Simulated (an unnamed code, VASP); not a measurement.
# AlN: VASP beside the unnamed code

File INCAR:

```
PREC = Accurate
ENCUT = 600
EDIFF = 1E-6
ISMEAR = 0
SIGMA = 0.15
LREAL = False
LASPH = True
NELM = 80
ALGO = Normal
ISIF = 3
LWAVE = False
LCHARG = False
GGA = PE
IBRION = 2
NSW = 36
EDIFFG = -0.08
```

KPOINTS

```
regular mesh
0
Gamma
  5 5 5
```

POSCAR

```
AlN
1.0
    0.0000000000      2.3834280700      2.3834280700
    2.3834280700      0.0000000000      2.3834280700
    2.3834280700      2.3834280700      0.0000000000
Al N
1 1
Direct
    0.0000000000      0.0000000000      0.0000000000
    0.2500000000      0.2500000000      0.2500000000
```

Input for the unnamed code:

```yaml
crystal:
  lattice:
    - [0.0, 2.38342807, 2.38342807]
    - [2.38342807, 0.0, 2.38342807]
    - [2.38342807, 2.38342807, 0.0]
  atoms:
    - { symbol: Al, position: [0.0, 0.0, 0.0] }
    - { symbol: "N", position: [0.25, 0.25, 0.25] }
basis:
  ecutwfc: 420
kpoints:
  mp_grid: { grid: [5, 5, 5] }
hamiltonian:
  xc: pbe
scf:
  occupations: { method: gaussian, width: 0.15 }
  lower_state_search: "off"
output:
  forces: true
  stress: true
  eigenvalues: true
relax:
  adjacent_minimum: "off"
  f_tol: 0.08
  max_steps: 16
  cell: { stress_tol: 0.8 }
```

Change from the starting cell: species swapped into the ZnO type (F-43m, No. 216).

Alike in both runs: task relaxation of cell and atoms; functional PBE; k mesh 5 × 5 × 5; occupations gaussian, width 0.15 eV; no spin polarisation.

|  | VASP | unnamed code |
| --- | --- | --- |
| version | VASP 6.6.1 | unnamed code |
| potentials or method | VASP PAW PBE potentials, release 64 (Al, N), cutoff 600 eV | scalar-relativistic, plane waves, PAW |
| valence electrons in the cell | 8 | 8 |

```tsv
	VASP	unnamed code	unnamed code less VASP
gap on the k mesh at the Fermi level, each at its own relaxed structure (eV)	3.86	3.87	+0.004
relaxed volume (Å³/atom)	10.68	10.69	+0.018
relaxed cell length with the largest relative difference (Å)	3.114	3.116	+0.0017
```

The k mesh is coarse, so the values compare programs but aren't converged. Noted on VASP's run: the volume moved by over 15 %.

Time and hardware:

- unnamed code: 3 s of wall time on 1 thread of an Arm Neoverse V1, started by `dft run input.yaml --threads 1 --pin off --max-ram 2560MiB --backend cpu --events-out ev --progress --plain --runs-dir out`.

Each run was timed once on a shared host, so it is rough. The unnamed code's time covers its whole relaxation, of 6 steps. The unnamed code was a development build.
